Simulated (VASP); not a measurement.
# Li (a cell with a defect) in VASP: a series of runs

Runs on Li (a cell with a defect). Level: PBEsol. Tasks: single point.

Everything below comes from runs of VASP 6.6.1. Logs are shortened: lines on timing, memory, paths and dates and some standing lists are left out, and cuts for length are marked.

**1. The cell of the first run**

The cell holds a defect, 17 atoms: a = 6.980 Å, b = 6.980 Å, c = 6.980 Å, α = 90.00°, β = 90.00°, γ = 90.00°.

**2. Single point, PBEsol**

File INCAR:

```
ALGO = Normal ; EDIFF = 1E-6
ENCUT = 520 ; GGA = PS
ISIF = 2 ; ISMEAR = 0
LASPH = True ; LCHARG = False
LREAL = Auto ; LWAVE = False
NBANDS = 40 ; NELM = 100
PREC = Accurate ; SIGMA = 0.15
```

File KPOINTS:

```
k-points
0
Gamma
  3 3 3
```

File POSCAR:

```
Li
1.0
    6.9800000000      0.0000000000      0.0000000000
    0.0000000000      6.9800000000      0.0000000000
    0.0000000000      0.0000000000      6.9800000000
Li
17
Direct
   -0.0182171920     -0.0275323782      0.0091882521
    0.5096045845     -0.0228141834      0.0056432665
    0.1069406877      0.5694064470     -0.0886383954
   -0.0285510029      0.0081465616      0.4651779370
    0.2544962751      0.2307964183      0.2475875358
    0.4989806590      0.4971068768     -0.0107044413
    0.5189424069     -0.0447097421      0.4905627507
    0.6566531519      0.2508053009      0.3154684814
    0.0015865330      0.4778153295      0.5008465616
    0.2433136103      0.7319053009      0.2548507163
    0.2487848138      0.2217300860      0.7510081662
    0.4614611748      0.5101840974      0.5380736390
    0.7549643266      0.7071557307      0.2500808023
    0.7393383954      0.2310130372      0.7406176218
    0.2441202006      0.8205578797      0.7009770774
    0.7611888252      0.7252113181      0.7455805158
    0.9024078797      0.3522482808      0.0857914040
```

Potentials or basis: VASP PAW PBE potentials, release 64 (Li_sv).

Started as:

```sh
> cat potpaw_PBE.64/Li_sv/POTCAR > POTCAR
> mpirun -np 1 vasp_std > vasp.out
```

OUTCAR:

```text
EDIFF = 1E-6
   ENCUT = 520
   GGA = PS
   ISIF = 2
   ISMEAR = 0
   LASPH = True
   LREAL = Auto
   NELM = 100
   PREC = Accurate

 ion  position               nearest neighbor table
   1  0.982  0.972  0.009-
   2  0.510  0.977  0.006-
   3  0.107  0.569  0.911-  17 2.41  15 2.48
   4  0.971  0.008  0.465-
   5  0.254  0.231  0.248-
   6  0.499  0.497  0.989-
   7  0.519  0.955  0.491-   8 2.58  15 2.59
   8  0.657  0.251  0.315-  17 2.45   7 2.58
   9  0.002  0.478  0.501-
  10  0.243  0.732  0.255-
  11  0.249  0.222  0.751-
  12  0.461  0.510  0.538-
  13  0.755  0.707  0.250-
  14  0.739  0.231  0.741-
  15  0.244  0.821  0.701-   3 2.48   7 2.59
  16  0.761  0.725  0.746-
  17  0.902  0.352  0.086-   3 2.41   8 2.45

  LATTYP: Found a simple cubic cell.
 ALAT       =     6.9800000000

  Lattice vectors:

 A1 = (   6.9800000000,   0.0000000000,   0.0000000000)
 A2 = (   0.0000000000,   6.9800000000,   0.0000000000)
 A3 = (   0.0000000000,   0.0000000000,   6.9800000000)

Analysis of symmetry for initial positions (statically):
=====================================================================
 Subroutine PRICEL returns:
 Original cell was already a primitive cell.

 Routine SETGRP: Setting up the symmetry group for a
 simple cubic supercell.

 Subroutine GETGRP returns: Found  1 space group operations
 (whereof  1 operations were pure point group operations)
 out of a pool of 48 trial point group operations.

The static configuration has the point symmetry C_1 .

Analysis of symmetry for dynamics (positions and initial velocities):
=====================================================================
 Subroutine PRICEL returns:
 Original cell was already a primitive cell.

 Routine SETGRP: Setting up the symmetry group for a
 simple cubic supercell.

 Subroutine GETGRP returns: Found  1 space group operations
 (whereof  1 operations were pure point group operations)
 out of a pool of 48 trial point group operations.

The dynamic configuration has the point symmetry C_1 .

 Subroutine INISYM returns: Found  1 space group operations
 (whereof  1 operations are pure point group operations),
 and found     1 'primitive' translations

----------------------------------------------------------------------------------------

                                     Primitive cell

  volume of cell :     340.0684

  direct lattice vectors                    reciprocal lattice vectors
     6.980000000  0.000000000  0.000000000     0.143266476  0.000000000  0.000000000
     0.000000000  6.980000000  0.000000000     0.000000000  0.143266476  0.000000000
     0.000000000  0.000000000  6.980000000     0.000000000  0.000000000  0.143266476

  length of vectors
     6.980000000  6.980000000  6.980000000     0.143266476  0.143266476  0.143266476

  position of ions in fractional coordinates (direct lattice)
     0.981782808  0.972467622  0.009188252
     0.509604585  0.977185817  0.005643267
     0.106940688  0.569406447  0.911361605
     0.971448997  0.008146562  0.465177937
     0.254496275  0.230796418  0.247587536
     0.498980659  0.497106877  0.989295559
[... 9 lines left out ...]
     0.761188825  0.725211318  0.745580516
     0.902407880  0.352248281  0.085791404

  ion indices of the primitive-cell ions
   primitive index   ion index
                 1           1
                 2           2
                 3           3
                 4           4
                 5           5
                 6           6
[... 9 lines left out ...]
                16          16
                17          17

----------------------------------------------------------------------------------------

 KPOINTS: k-points

Automatic generation of k-mesh.
 Grid dimensions read from file:
 generate k-points for:    3    3    3

 Generating k-lattice:

  Cartesian coordinates                     Fractional coordinates (reciprocal lattice)
     0.047755492  0.000000000  0.000000000     0.333333333  0.000000000  0.000000000
     0.000000000  0.047755492  0.000000000     0.000000000  0.333333333  0.000000000
     0.000000000  0.000000000  0.047755492     0.000000000  0.000000000  0.333333333

  Length of vectors
     0.047755492  0.047755492  0.047755492

  Shift w.r.t. Gamma in fractional coordinates (k-lattice)
     0.000000000  0.000000000  0.000000000

 Subroutine IBZKPT returns following result:
 ===========================================

 Found     14 irreducible k-points:

 Following reciprocal coordinates:
            Coordinates               Weight
  0.000000  0.000000  0.000000      1.000000
  0.333333  0.000000  0.000000      2.000000
  0.000000  0.333333  0.000000      2.000000
  0.000000  0.000000  0.333333      2.000000
  0.333333  0.333333  0.000000      2.000000
  0.000000  0.333333  0.333333      2.000000
  0.333333  0.000000  0.333333      2.000000
 -0.333333  0.333333  0.000000      2.000000
 -0.333333  0.000000  0.333333      2.000000
  0.000000 -0.333333  0.333333      2.000000
  0.333333  0.333333  0.333333      2.000000
 -0.333333  0.333333  0.333333      2.000000
 -0.333333 -0.333333  0.333333      2.000000
  0.333333 -0.333333  0.333333      2.000000
   k-points           NKPTS =     14   k-points in BZ     NKDIM =     14   number of bands    NBANDS=     40
   number of dos      NEDOS =    301   number of ions     NIONS =     17
   total plane-waves  NPLWV = 157464
   dimension x,y,z NGX =    54 NGY =   54 NGZ =   54
   dimension x,y,z NGXF=   108 NGYF=  108 NGZF=  108
   ions per type =              17
   NGX,Y,Z   is equivalent  to a cutoff of  12.86, 12.86, 12.86 a.u.
   NGXF,Y,Z  is equivalent  to a cutoff of  25.72, 25.72, 25.72 a.u.
 SYSTEM =  unknown system
   PREC   = accura    normal or accurate (medium, high low for compatibility)
   ISTART =      0    job   : 0-new  1-cont  2-samecut
   ICHARG =      2    charge: 1-file 2-atom 10-const
   ISPIN  =      1    spin polarized calculation?
   LNONCOLLINEAR =      F non collinear calculations
   LSORBIT =      F    spin-orbit coupling
   LASPH  =      T    aspherical Exc in radial PAW
   ENCUT  =  520.0 eV  38.22 Ry    6.18 a.u.  12.98 12.98 12.98*2*pi/ulx,y,z
   NELM   =    100;   NELMIN=  2; NELMDL= -5     # of ELM steps
   EDIFF  = 0.1E-05   stopping-criterion for ELM
   LREAL  =      T    real-space projection
   EDIFFG = 0.1E-04   stopping-criterion for IOM
   NSW    =      0    number of steps for IOM
   IBRION =     -1    ionic relax: 0-MD 1-quasi-New 2-CG
   NFREE  =      0    steps in history (QN), initial steepest desc. (CG)
   ISIF   =      2    stress and relaxation
   ISYM   =      2    0-nonsym 1-usesym 2-fastsym
   POTIM  = 0.5000    time-step for ionic-motion
   TEBEG  =    0.0;   TEEND  =   0.0 temperature during run
   PSTRESS=    0.0 pullay stress
   NELECT =      51.0000    total number of electrons
   NUPDOWN=      -1.0000    fix difference up-down
   EMIN   =  10.00;   EMAX   =-10.00  energy-range for DOS
   EFERMI =   0.00;   METHOD = LEGACY
   ISMEAR =     0;   SIGMA  =   0.15  broadening in eV -4-tet -1-fermi 0-gaus
   EFERMI_NEDOS =   21; number of points for ismear=-14 and -15
   IALGO  =     38    algorithm
   IMIX   =      4    mixing-type and parameters
     AMIX     =   0.40;   BMIX     =  1.00
     AMIX_MAG =   1.60;   BMIX_MAG =  1.00
  volume/ion in A,a.u.               =      20.00       134.99
  Fermi-wavevector in a.u.,A,eV,Ry     =   0.869780  1.643646 10.293044  0.756517
  Thomas-Fermi vector in A             =   1.988651
   LORBIT       =      0    0 simple, 1 ext, 2 COOP (PROOUT), +10 PAW based schemes
   GGA     = PS    functional components
   LHFCALC =     F    Hartree Fock is set to
   AEXX    =    0.0000 exact exchange contribution
   IVDW    =     0    specifies the selected vdW correction
   LEPSILON=     F    determine dielectric tensor
   LRPA    =     F    only Hartree local field effects (RPA)
 non-spin polarized calculation
 Gauss-broadening in eV      SIGMA  =   0.15
  energy-cutoff  :      520.00
  volume of cell :      340.07
 maximum number of plane-waves:      9180
 NGX is ok and might be reduce to    54

 number of electron      50.9999984 magnetization

 Free energy of the ion-electron system (eV)
  ---------------------------------------------------
  ext. energy  EPLUGINS =         0.00000000
  ---------------------------------------------------
  free energy    TOTEN  =       -32.83265286 eV

  energy without entropy =      -32.75478518  energy(sigma->0) =      -32.79371902

 E-fermi :   0.5976     XC(G=0):  -7.0456

 val. band max:        0.5525266198   @ k =  -0.3333   0.0000   0.3333
 cond. band min:       0.6135960830   @ k =   0.3333   0.0000   0.3333
 fundamental gap:      0.0610694632
 Fermi energy:         0.5975853056

 k-point     1 :       0.0000    0.0000    0.0000
  band No.  band energies     occupation
      1     -45.3909      2.00000
      2     -45.3462      2.00000
      3     -45.3383      2.00000
      4     -45.3081      2.00000
      5     -45.2945      2.00000
      6     -45.2795      2.00000
[... 29 lines left out ...]
     36       3.6785      0.00000
     37       3.7382      0.00000

 k-point     2 :       0.3333    0.0000    0.0000
  band No.  band energies     occupation
      1     -45.3907      2.00000
      2     -45.3465      2.00000
      3     -45.3383      2.00000
      4     -45.3077      2.00000
      5     -45.2949      2.00000
      6     -45.2796      2.00000
[... 29 lines left out ...]
     36       3.7143      0.00000
     37       3.8346      0.00000
[... 438 lines left out ...]
     36       3.8214      0.00000
     37       3.9329      0.00000

 k-point    14 :       0.3333   -0.3333    0.3333
  band No.  band energies     occupation
      1     -45.3906      2.00000
      2     -45.3464      2.00000
      3     -45.3384      2.00000
      4     -45.3078      2.00000
      5     -45.2956      2.00000
      6     -45.2792      2.00000
[... 29 lines left out ...]
     36       3.5935      0.00000
     37       3.9787      0.00000
 [bands above 37 left out]

------------------------ aborting loop because EDIFF is reached ----------------------------------------

  FORCE on cell =-STRESS in cart. coord.  units (eV):
  Direction    XX          YY          ZZ          XY          YZ          ZX
  --------------------------------------------------------------------------------------
  -------------------------------------------------------------------------------------
  Total        0.4251899      0.6572246      0.0098534      0.5286497     -0.4475304     -0.5136136
  in kB        2.0032136      3.0964075      0.0464228      2.4906478     -2.1084673     -2.4198074
  external PRESSURE =       1.7153480 kB  Pullay stress =       0.0000000 kB

 VOLUME and BASIS-vectors are now :
 -----------------------------------------------------------------------------
  energy-cutoff  :      520.00
  volume of cell :      340.07
      direct lattice vectors                 reciprocal lattice vectors
     6.980000000  0.000000000  0.000000000     0.143266476  0.000000000  0.000000000
     0.000000000  6.980000000  0.000000000     0.000000000  0.143266476  0.000000000
     0.000000000  0.000000000  6.980000000     0.000000000  0.000000000  0.143266476

 POSITION                                       TOTAL-FORCE (eV/Angst)
 -----------------------------------------------------------------------------------
      6.85284      6.78782      0.06413         0.001568      0.001659      0.000905
      3.55704      6.82076      0.03939         0.000761      0.004841     -0.002203
      0.74645      3.97446      6.36130        -0.000625     -0.003935      0.001109
      6.78071      0.05686      3.24694         0.000816     -0.002027     -0.005309
      1.77638      1.61096      1.72816         0.004063     -0.001894     -0.002183
      3.48288      3.46981      6.90528        -0.002011     -0.000140      0.000286
[... 9 lines left out ...]
      5.31310      5.06198      5.20415        -0.001836     -0.001843      0.001809
      6.29881      2.45869      0.59882         0.000432      0.000970      0.000488
 -----------------------------------------------------------------------------------
    total drift:                                0.002555      0.005168     -0.008471

  FREE ENERGIE OF THE ION-ELECTRON SYSTEM (eV)
  ---------------------------------------------------
  free  energy   TOTEN  =       -32.8326528551 eV

  energy  without entropy=      -32.7547851763  energy(sigma->0) =      -32.79371902
```

Wall time 5.5 min (1 thread of Intel Xeon 8481C, shared host); peak memory 0.41 GiB.

What came out:

```yaml
Free_energy: -32.8327 eV
Largest_force: 0.006 eV/Å
Band_gap_on_the_k_mesh: zero (an odd number of electrons rules out a gap without spin polarisation)
```

Forces in eV/Å, atoms in the order of the input:
```
Li   0.002  0.002  0.001
Li   0.001  0.005 -0.002
Li  -0.001 -0.004  0.001
Li   0.001 -0.002 -0.005
Li   0.004 -0.002 -0.002
Li  -0.002  0.000  0.000
Li  -0.002  0.001  0.000
Li   0.000  0.000 -0.001
Li  -0.002  0.004  0.000
Li  -0.002 -0.002  0.004
Li  -0.001  0.000 -0.001
Li  -0.001  0.000  0.001
Li   0.003 -0.002 -0.001
Li   0.001 -0.001  0.002
Li   0.000  0.002  0.001
Li  -0.002 -0.002  0.002
Li   0.000  0.001  0.000
```

Caveat: the cutoff is under 1.25 times the usual one of these potentials, so pressure, stress and relaxed cells hold a basis-set (Pulay) error; the PAW data sets were made with another functional, which shifts forces and pressure a little.

**3. Single point, PBEsol**

File INCAR:

```
ALGO = Normal
EDIFF = 1E-6
ENCUT = 520
GGA = PS
ISIF = 2
ISMEAR = 0
LASPH = T
LCHARG = T
LELF = T
LREAL = Auto
LVHAR = T
LWAVE = F
NBANDS = 40
NELM = 60
PREC = Accurate
SIGMA = 0.15
```

KPOINTS is that of step 2.

File POSCAR:

```
Li
1.0
    6.9800000000      0.0000000000      0.0000000000
    0.0000000000      6.9800000000      0.0000000000
    0.0000000000      0.0000000000      6.9800000000
Li
17
Direct
   -0.0168734957     -0.0145267908      0.0008535817
    0.5076348138     -0.0183954155     -0.0215050143
    0.1100591691      0.5604995702     -0.0554111748
   -0.0267693410      0.0106809456      0.4672010029
    0.2506405444      0.2327709169      0.2404118911
    0.5007512894      0.4974050143     -0.0163601719
    0.5214818052     -0.0465425501      0.5414037249
    0.6411174785      0.1966883954      0.3046022923
    0.0064979943      0.4900236390      0.4845892550
    0.2660882521      0.7653588825      0.2557014327
    0.2455068768      0.2273280802      0.7397737822
    0.4808637536      0.5036630372      0.5157653295
    0.7474090258      0.7322936963      0.2470136103
    0.7618905444      0.2510843840      0.7371911175
    0.2268189112      0.7944802292      0.6981419771
    0.7767193410      0.7158128940      0.7530785100
    0.8767356734      0.3626534384      0.1096749284
```

Potentials or basis: VASP PAW PBE potentials, release 64 (Li_sv).

Started as:

```sh
> cat potpaw_PBE.64/Li_sv/POTCAR > POTCAR
> mpirun -np 1 vasp_std > vasp.out
```

OUTCAR:

```text
EDIFF = 1E-6
   ENCUT = 520
   GGA = PS
   ISIF = 2
   ISMEAR = 0
   LASPH = T
   LREAL = Auto
   NELM = 60
   PREC = Accurate

 ion  position               nearest neighbor table
   1  0.983  0.985  0.001-
   2  0.508  0.982  0.978-
   3  0.110  0.560  0.945-  17 2.43  15 2.51
   4  0.973  0.011  0.467-
   5  0.251  0.233  0.240-
   6  0.501  0.497  0.984-
   7  0.521  0.953  0.541-   8 2.51  15 2.58
   8  0.641  0.197  0.305-  17 2.43   7 2.51
   9  0.006  0.490  0.485-
[... 785 lines left out ...]
  -------------------------------------------------------------------------------------
  Total        0.8476920      0.1184329      0.0605889      0.5427354     -0.4289187     -0.5666728
  in kB        3.9937641      0.5579777      0.2854547      2.5570100     -2.0207812     -2.6697872
  external PRESSURE =       1.6123989 kB  Pullay stress =       0.0000000 kB

 VOLUME and BASIS-vectors are now :
 -----------------------------------------------------------------------------
  energy-cutoff  :      520.00
  volume of cell :      340.07
      direct lattice vectors                 reciprocal lattice vectors
     6.980000000  0.000000000  0.000000000     0.143266476  0.000000000  0.000000000
     0.000000000  6.980000000  0.000000000     0.000000000  0.143266476  0.000000000
     0.000000000  0.000000000  6.980000000     0.000000000  0.000000000  0.143266476

 POSITION                                       TOTAL-FORCE (eV/Angst)
 -----------------------------------------------------------------------------------
      6.86222      6.87860      0.00596         0.007581     -0.005009     -0.004269
      3.54329      6.85160      6.82990        -0.004104     -0.004560     -0.001253
      0.76821      3.91229      6.59323        -0.004048     -0.010617      0.002812
      6.79315      0.07455      3.26106         0.015648     -0.000222     -0.009812
      1.74947      1.62474      1.67807        -0.005442     -0.003714      0.006737
      3.49524      3.47189      6.86581         0.005465      0.000853     -0.000801
[... 9 lines left out ...]
      5.42150      4.99637      5.25649        -0.006421      0.008955      0.003720
      6.11962      2.53132      0.76553         0.000942      0.000860     -0.000497
 -----------------------------------------------------------------------------------
    total drift:                               -0.003178     -0.002571     -0.012841

  FREE ENERGIE OF THE ION-ELECTRON SYSTEM (eV)
  ---------------------------------------------------
  free  energy   TOTEN  =       -32.8303909071 eV

  energy  without entropy=      -32.7532984364  energy(sigma->0) =      -32.79184467
```

stdout:

```text
POSCAR found type information on POSCAR Li
 POSCAR found :  1 types and      17 ions
 scaLAPACK will be used
 -----------------------------------------------------------------------------
|                                                                             |
|                                                                             |
|     You enforced a specific xc type in the INCAR file but a different       |
|     I HOPE YOU KNOW WHAT YOU ARE DOING!                                     |
|                                                                             |
 -----------------------------------------------------------------------------

 LDA part: xc-table for (Slater+PW92), standard interpolation
 POSCAR, INCAR and KPOINTS ok, starting setup
 FFT: planning ... GRIDC
 FFT: planning ... GRID_SOFT
 FFT: planning ... GRID
 WAVECAR not read
 entering main loop
```

Run time: 6 min. Hardware: 1 thread of Intel Xeon 8481C, shared host; peak memory 0.41 GiB.

What came out:

| Property | Result |
| --- | --- |
| Free energy | -32.8304 eV |
| Largest force | 0.021 eV/Å |
| Band gap on the k mesh | zero (an odd number of electrons rules out a gap without spin polarisation) |

Forces in eV/Å, atoms in the order of the input:
```
Li   0.008 -0.005 -0.004
Li  -0.004 -0.005 -0.001
Li  -0.004 -0.011  0.003
Li   0.016  0.000 -0.010
Li  -0.005 -0.004  0.007
Li   0.005  0.001 -0.001
Li   0.007 -0.009  0.002
Li   0.012  0.017 -0.003
Li   0.000 -0.003 -0.011
Li  -0.008  0.000  0.002
Li  -0.007  0.009  0.002
Li   0.004  0.000 -0.002
Li  -0.004  0.000  0.000
Li  -0.006 -0.002  0.006
Li  -0.007  0.001  0.008
Li  -0.006  0.009  0.004
Li   0.001  0.001  0.000
```

Caveat: the cutoff is under 1.25 times the usual one of these potentials, so pressure, stress and relaxed cells hold a basis-set (Pulay) error; the PAW data sets were made with another functional, which shifts forces and pressure a little.

The gap in the log of VASP goes by the Fermi energy; the results here count the filled bands.